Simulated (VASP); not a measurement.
# MnV2O5 (P1) in VASP: single point with PBE+U

Aim: the single point of MnV2O5 with PBE+U.

Everything below comes from runs of VASP 6.6.1. Logs are shortened: lines on timing, memory, paths and dates and some standing lists are left out, and cuts for length are marked.

## Step 1: The cell of the first run

The typed cell holds 8 atoms: a = 3.623 Å, b = 4.990 Å, c = 6.725 Å, α = 68.98°, β = 91.57°, γ = 113.39°.

## Step 2: Single point, PBE+U, collinear spin, ferromagnetic start

INCAR reads:

```
  PREC = Accurate
  ENCUT = 520
  EDIFF = 1E-6
  ISMEAR = -1
  SIGMA = 0.1
  LREAL = F
  LASPH = T
  NELM = 150
  ALGO = Normal
  ISIF = 2
  LWAVE = F
  LCHARG = F
  ISPIN = 2
  MAGMOM = 4.5 2 2 0 0 0 0 0
  LORBIT = 11
  LMAXMIX = 4
  LDAU = T
  LDAUTYPE = 2
  LDAUL = 2 2 -1
  LDAUU = 5.18 2.94 0
  LDAUJ = 0 0 0
  LDAUPRINT = 1
  GGA = PE
  NBANDS = 48
```

KPOINTS reads:

```
Automatic mesh
0
Gamma
  6 4 3
  0.5 0 0
```

POSCAR reads:

```
MnV2O5
1.0
   -0.0659150000      3.6218450000      0.0254590000
    4.6147190000     -1.8975250000     -0.0069020000
    2.5603520000     -0.0934960000     -6.2181480000
Mn V O
1 2 5
Direct
    0.0054760000      0.9976370000      0.9992370000
    0.8179610000      0.6208470000      0.6368980000
    0.1850420000      0.3721860000      0.3554900000
    0.6403310000      0.3151130000      0.8757930000
    0.3298970000      0.6836890000      0.1081140000
    0.9606670000      0.9438580000      0.6945410000
    0.6936070000      0.3945130000      0.4568430000
    0.3073970000      0.6031090000      0.5731040000
```

Potentials or basis: VASP PAW PBE potentials, release 64 (Mn_pv, V_sv, O).

Launch:

```bash
$ cat potpaw_PBE.64/Mn_pv/POTCAR potpaw_PBE.64/V_sv/POTCAR potpaw_PBE.64/O/POTCAR > POTCAR
$ mpirun -np 1 vasp_std > vasp.out
```

OUTCAR:

```text
PREC = Accurate
   ENCUT = 520
   EDIFF = 1E-6
   ISMEAR = -1
   LREAL = F
   LASPH = T
   NELM = 150
   ISIF = 2
   ISPIN = 2
   LORBIT = 11
   GGA = PE

 ion  position               nearest neighbor table
   1  0.005  0.998  0.999-   6 2.15   4 2.18   5 2.23   5 2.28   4 2.37
   2  0.818  0.621  0.637-   6 1.67   4 1.69   8 1.86   7 1.87   8 1.88
   3  0.185  0.372  0.355-   5 1.73   7 1.92   7 1.98   8 2.11   6 2.38
   4  0.640  0.315  0.876-   2 1.69   1 2.18   1 2.37
   5  0.330  0.684  0.108-   3 1.73   1 2.23   1 2.28
   6  0.961  0.944  0.695-   2 1.67   1 2.15   3 2.38
   7  0.694  0.395  0.457-   2 1.87   3 1.92   3 1.98
   8  0.307  0.603  0.573-   2 1.86   2 1.88   3 2.11

  LATTYP: Found a triclinic cell.
 ALAT       =     4.9896172411
 B/A-ratio  =     0.7260144500
 C/A-ratio  =     1.3478566388
 COS(alpha) =     0.0273247423
 COS(beta)  =     0.3586664839
 COS(gamma) =     0.3970607388

  Lattice vectors:

 A1 = (   4.6147190000,  -1.8975250000,  -0.0069020000)
 A2 = (   0.0659150000,  -3.6218450000,  -0.0254590000)
 A3 = (   2.5603520000,  -0.0934960000,  -6.2181480000)

Analysis of symmetry for initial positions (statically):
=====================================================================
 Subroutine PRICEL returns:
 Original cell was already a primitive cell.

 Routine SETGRP: Setting up the symmetry group for a
 triclinic supercell.

 Subroutine GETGRP returns: Found  1 space group operations
 (whereof  1 operations were pure point group operations)
 out of a pool of  2 trial point group operations.

The static configuration has the point symmetry C_1 .

Analysis of symmetry for dynamics (positions and initial velocities):
=====================================================================
 Subroutine PRICEL returns:
 Original cell was already a primitive cell.

 Routine SETGRP: Setting up the symmetry group for a
 triclinic supercell.

 Subroutine GETGRP returns: Found  1 space group operations
 (whereof  1 operations were pure point group operations)
 out of a pool of  2 trial point group operations.

The dynamic configuration has the point symmetry C_1 .

Analysis of structural, dynamic, and magnetic symmetry:
=====================================================================
 Subroutine PRICEL returns:
 Original cell was already a primitive cell.

 Routine SETGRP: Setting up the symmetry group for a
 triclinic supercell.

 Subroutine GETGRP returns: Found  1 space group operations
 (whereof  1 operations were pure point group operations)
 out of a pool of  2 trial point group operations.

The overall configuration has the point symmetry C_1 .

 Subroutine INISYM returns: Found  1 space group operations
 (whereof  1 operations are pure point group operations),
 and found     1 'primitive' translations

----------------------------------------------------------------------------------------

                                     Primitive cell

  volume of cell :     103.1999

  direct lattice vectors                    reciprocal lattice vectors
    -0.065915000  3.621845000  0.025459000     0.114326172  0.277881499  0.042896122
     4.614719000 -1.897525000 -0.006902000     0.218205587  0.003339977  0.089796968
[... 100 lines left out ...]
   NSW    =      0    number of steps for IOM
   IBRION =     -1    ionic relax: 0-MD 1-quasi-New 2-CG
   NFREE  =      0    steps in history (QN), initial steepest desc. (CG)
   ISIF   =      2    stress and relaxation
   ISYM   =      2    0-nonsym 1-usesym 2-fastsym
   POTIM  = 0.5000    time-step for ionic-motion
   TEBEG  =    0.0;   TEEND  =   0.0 temperature during run
   PSTRESS=    0.0 pullay stress
   NELECT =      69.0000    total number of electrons
   NUPDOWN=      -1.0000    fix difference up-down
   EMIN   =  10.00;   EMAX   =-10.00  energy-range for DOS
   EFERMI =   0.00;   METHOD = LEGACY
   ISMEAR =    -1;   SIGMA  =   0.10  broadening in eV -4-tet -1-fermi 0-gaus
   EFERMI_NEDOS =   21; number of points for ismear=-14 and -15
   IALGO  =     38    algorithm
   IMIX   =      4    mixing-type and parameters
     AMIX     =   0.40;   BMIX     =  1.00
     AMIX_MAG =   1.60;   BMIX_MAG =  1.00
  volume/ion in A,a.u.               =      12.90        87.05
  Fermi-wavevector in a.u.,A,eV,Ry     =   1.431522  2.705185 27.881826  2.049256
  Thomas-Fermi vector in A             =   2.551250
   LORBIT       =     11    0 simple, 1 ext, 2 COOP (PROOUT), +10 PAW based schemes
 LDA+U is selected, type is set to LDAUTYPE =  2
   angular momentum for each species LDAUL =     2    2   -1
   U (eV)           for each species LDAUU =   5.2  2.9  0.0
   J (eV)           for each species LDAUJ =   0.0  0.0  0.0
   GGA     = PE    functional components
   LHFCALC =     F    Hartree Fock is set to
   AEXX    =    0.0000 exact exchange contribution
   IVDW    =     0    specifies the selected vdW correction
   LEPSILON=     F    determine dielectric tensor
   LRPA    =     F    only Hartree local field effects (RPA)
 spin polarized calculation
  energy-cutoff  :      520.00
  volume of cell :      103.20
 maximum number of plane-waves:      2794
   NGX = 13   NGY = 19   NGZ = 25

atom =   1  type =  1  l = 2

 onsite density matrix

spin component  1
[... 83 lines left out ...]
  o =  0.0669  v =  0.9252 -0.1196 -0.2288  0.0464  0.2743  0.0000  0.0000  0.0000  0.0000  0.0000      0.0000  0.0000  0.0000  0.0000  0.0000  0.0000  0.0000  0.0000  0.0000  0.0000
  o =  0.0962  v =  0.0000  0.0000  0.0000  0.0000  0.0000 -0.4444 -0.1191 -0.5908  0.1201  0.6518      0.0000  0.0000  0.0000  0.0000  0.0000  0.0000  0.0000  0.0000  0.0000  0.0000
  o =  0.1606  v =  0.0000  0.0000  0.0000  0.0000  0.0000  0.1323  0.6944 -0.3588  0.5710 -0.2133      0.0000  0.0000  0.0000  0.0000  0.0000  0.0000  0.0000  0.0000  0.0000  0.0000
  o =  0.1660  v =  0.0988  0.8963 -0.1848  0.3580 -0.1570  0.0000  0.0000  0.0000  0.0000  0.0000      0.0000  0.0000  0.0000  0.0000  0.0000  0.0000  0.0000  0.0000  0.0000  0.0000
  o =  0.1733  v =  0.1335  0.4157  0.4546 -0.7399  0.2352  0.0000  0.0000  0.0000  0.0000  0.0000      0.0000  0.0000  0.0000  0.0000  0.0000  0.0000  0.0000  0.0000  0.0000  0.0000
  o =  0.1890  v =  0.0000  0.0000  0.0000  0.0000  0.0000  0.0611  0.6775  0.1960 -0.5490  0.4443      0.0000  0.0000  0.0000  0.0000  0.0000  0.0000  0.0000  0.0000  0.0000  0.0000
  o =  0.3033  v = -0.0913  0.0230  0.5216  0.5279  0.6636  0.0000  0.0000  0.0000  0.0000  0.0000      0.0000  0.0000  0.0000  0.0000  0.0000  0.0000  0.0000  0.0000  0.0000  0.0000
  o =  0.3156  v =  0.0000  0.0000  0.0000  0.0000  0.0000  0.0409 -0.0224  0.6338  0.5982  0.4881      0.0000  0.0000  0.0000  0.0000  0.0000  0.0000  0.0000  0.0000  0.0000  0.0000
  o =  0.6520  v =  0.3289 -0.0951  0.6594  0.2089 -0.6359  0.0000  0.0000  0.0000  0.0000  0.0000      0.0000  0.0000  0.0000  0.0000  0.0000  0.0000  0.0000  0.0000  0.0000  0.0000
  o =  0.8623  v =  0.0000  0.0000  0.0000  0.0000  0.0000 -0.8829  0.2099  0.2866  0.0149 -0.3066      0.0000  0.0000  0.0000  0.0000  0.0000  0.0000  0.0000  0.0000  0.0000  0.0000

 number of electron      69.0000013 magnetization       4.9946494

 Free energy of the ion-electron system (eV)
  ---------------------------------------------------
  ext. energy  EPLUGINS =         0.00000000
  ---------------------------------------------------
  free energy    TOTEN  =       -59.33776823 eV

  energy without entropy =      -59.33131681  energy(sigma->0) =      -59.33454252

 E-fermi :   4.7564     XC(G=0): -10.2659

 val. band max:        4.4737942162   @ k =  -0.4167   0.2500   0.0000
 cond. band min:       5.1262012211   @ k =   0.0833  -0.0000  -0.0000
 fundamental gap:      0.6524070048
 Fermi energy:         4.7563853261

 spin component 1

 k-point     1 :       0.0833   -0.0000   -0.0000
  band No.  band energies     occupation
      1     -62.0769      1.00000
      2     -60.6352      1.00000
      3     -46.3278      1.00000
      4     -46.2794      1.00000
      5     -46.1811      1.00000
      6     -36.0535      1.00000
[... 2345 lines left out ...]
     45       8.9206      0.00000
     46       9.4957      0.00000

 [... further k-points ...]

 [bands above 46 left out]

------------------------ aborting loop because EDIFF is reached ----------------------------------------

  FORCE on cell =-STRESS in cart. coord.  units (eV):
  Direction    XX          YY          ZZ          XY          YZ          ZX
  --------------------------------------------------------------------------------------
  -------------------------------------------------------------------------------------
  Total        5.5753765      1.3408212      3.8169311      0.9180530     -1.1698054     -1.0942848
  in kB       86.5576865     20.8162409     59.2578325     14.2527672    -18.1612210    -16.9887652
  external PRESSURE =      55.5439200 kB  Pullay stress =       0.0000000 kB

 VOLUME and BASIS-vectors are now :
 -----------------------------------------------------------------------------
  energy-cutoff  :      520.00
  volume of cell :      103.20
      direct lattice vectors                 reciprocal lattice vectors
    -0.065915000  3.621845000  0.025459000     0.114326172  0.277881499  0.042896122
     4.614719000 -1.897525000 -0.006902000     0.218205587  0.003339977  0.089796968
     2.560352000 -0.093496000 -6.218148000     0.000225883  0.001134025 -0.160743631

 POSITION                                       TOTAL-FORCE (eV/Angst)
 -----------------------------------------------------------------------------------
      7.16185     -1.96663     -6.22015        -0.444137     -0.244966      0.633867
      4.44180      1.72491     -3.94379        -1.182175      0.129889     -1.227236
      2.61552     -0.06928     -2.20835         1.620590     -0.222739     -2.162629
      3.65429      1.63936     -5.43168        -0.333079      0.425407     -1.606914
      3.41010     -0.11259     -0.66859         0.068673      0.109830      0.522730
      6.07059      1.62346     -4.30082         1.825873      0.208804      0.508634
      2.94453      1.72083     -2.82578        -2.118003     -0.089839      2.666645
      4.23026     -0.08465     -3.55998         0.562259     -0.316387      0.664903
 -----------------------------------------------------------------------------------
    total drift:                               -0.000941      0.002573      0.000567

  FREE ENERGIE OF THE ION-ELECTRON SYSTEM (eV)
  ---------------------------------------------------
  free  energy   TOTEN  =       -59.3377682281 eV

  energy  without entropy=      -59.3313168053  energy(sigma->0) =      -59.33454252

 total charge

# of ion       s       p       d       tot
------------------------------------------
    1        0.181   6.131   4.870  11.182
    2        2.392   6.470   3.099  11.960
    3        2.274   6.247   2.953  11.474
    4        1.583   3.437   0.000   5.020
    5        1.576   3.432   0.000   5.008
    6        1.585   3.453   0.000   5.037
    7        1.573   3.512   0.000   5.085
    8        1.573   3.498   0.000   5.071
--------------------------------------------------
tot         12.735  36.179  10.922  59.837

 magnetization (x)

# of ion       s       p       d       tot
------------------------------------------
    1        0.042   0.032   4.608   4.682
    2        0.001   0.005   0.118   0.124
    3        0.018   0.008  -0.265  -0.239
    4        0.006  -0.011   0.000  -0.005
    5        0.004  -0.007   0.000  -0.003
    6        0.003  -0.002   0.000   0.000
    7        0.000   0.009   0.000   0.009
    8        0.002   0.015   0.000   0.017
--------------------------------------------------
tot          0.076   0.049   4.461   4.585
```

It took 41 min on 1 thread of Intel Xeon Platinum 8259CL at 2.50GHz (Skylake/Cascade Lake), shared host; peak memory 0.46 GiB.

What came out:

```
Free energy                                           : -59.3378 eV
Pressure                                              : 5.6 GPa
Largest force                                         : 3.407 eV/Å
Band gap on the k mesh                                : 0.65 eV
Net moment                                            : 4.99 μB per cell
Site moments                                          : Mn +4.68; V +0.12, -0.24; O -0.01, -0.00, +0.00, +0.01, +0.02 μB
Valence electrons inside the program's atomic spheres : Mn 11.18; V 11.96, 11.47; O 5.02, 5.01, 5.04, 5.08, 5.07
```

Forces on the atoms (eV/Å):
```
Mn  -0.444 -0.245  0.634
V   -1.182  0.130 -1.227
V    1.621 -0.223 -2.163
O   -0.333  0.425 -1.607
O    0.069  0.110  0.523
O    1.826  0.209  0.509
O   -2.118 -0.090  2.667
O    0.562 -0.316  0.665
```

Eigenvalues of the final occupation matrices:
| site | spin | trace | eigenvalues |
| --- | --- | --- | --- |
| site 1 d | 1 | 4.75 | 0.94 0.95 0.95 0.95 0.96 |
| site 1 d | 2 | 0.13 | 0.01 0.01 0.01 0.04 0.05 |
| site 2 d | 1 | 1.63 | 0.23 0.25 0.29 0.40 0.47 |
| site 2 d | 2 | 1.51 | 0.19 0.23 0.27 0.38 0.44 |
| site 3 d | 1 | 1.36 | 0.07 0.17 0.17 0.30 0.65 |
| site 3 d | 2 | 1.62 | 0.10 0.16 0.19 0.32 0.86 |

Caveat: the stress differs along the axes, from 2 to 9 GPa; semilocal functionals underestimate gaps, and a narrow one can read as zero; a shifted mesh leaves out Γ, where band edges can lie; a cell with one magnetic atom can't hold antiferromagnetic order, which such compounds often take; forces of over 1 eV/Å act on the atoms, so gaps and moduli don't describe the material at rest.
